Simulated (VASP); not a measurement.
Here is a VASP 6.6.1 calculation.

The input INCAR:

```
PREC = Accurate
ENCUT = 500
EDIFF = 1E-7
ISMEAR = 0
SIGMA = 0.01
LREAL = F
LASPH = T
NELM = 120
ALGO = Normal
ISIF = 3
LWAVE = F
LCHARG = F
GGA = PS
IBRION = 2
NSW = 80
EDIFFG = -0.01
GGA_COMPAT = F
NELMIN = 4
```

Contents of KPOINTS:

```
regular mesh
0
Gamma
  6 6 6
```

POSCAR

```
SnTe
1.0
    0.0000000000      3.1508500000      3.1508500000
    3.1508500000      0.0000000000      3.1508500000
    3.1508500000      3.1508500000      0.0000000000
Sn Te
1 1
Direct
    0.0000000000      0.0000000000      0.0000000000
    0.5000000000      0.5000000000      0.5000000000
```

Potentials or basis: VASP PAW PBE potentials, release 64 (Sn_d, Te).

The run is started by

```sh
$ cat potpaw_PBE.64/Sn_d/POTCAR potpaw_PBE.64/Te/POTCAR > POTCAR
$ mpirun -np 1 vasp_std > vasp.out
```

Task: What does it give for the relaxed cell?

Result: a = 4.445 Å, b = 4.445 Å, c = 4.445 Å, α = 60.00°, β = 60.00°, γ = 60.00°.

Task: Estimate the space group after relaxing (to 0.1 Å).

Result: Fm-3m (No. 225).

Task: What does it give for the band gap on the k mesh?

Result: 0.16 eV.

The path:
```
step  energy change (eV)  largest force (eV/Å)  pressure (GPa)  volume (Å³)
   1              0.0000                0.0000           -0.36        62.56
   2             -0.0005                0.0000            0.13        61.93
   3             -0.0005                0.0000            0.01        62.09
```

Caveat: semilocal functionals underestimate gaps, and a narrow one can read as zero; the PAW data sets were made with another functional, which shifts forces and pressure a little; spin-orbit coupling is left out, which moves the levels of the heavy elements. A k mesh can miss the band edges.

Run time: the PBEsol cell relaxation behind this (2 atoms in its input) took 22 s (wall time) on one MPI rank of Intel Xeon 8481C. The host was shared with other jobs.
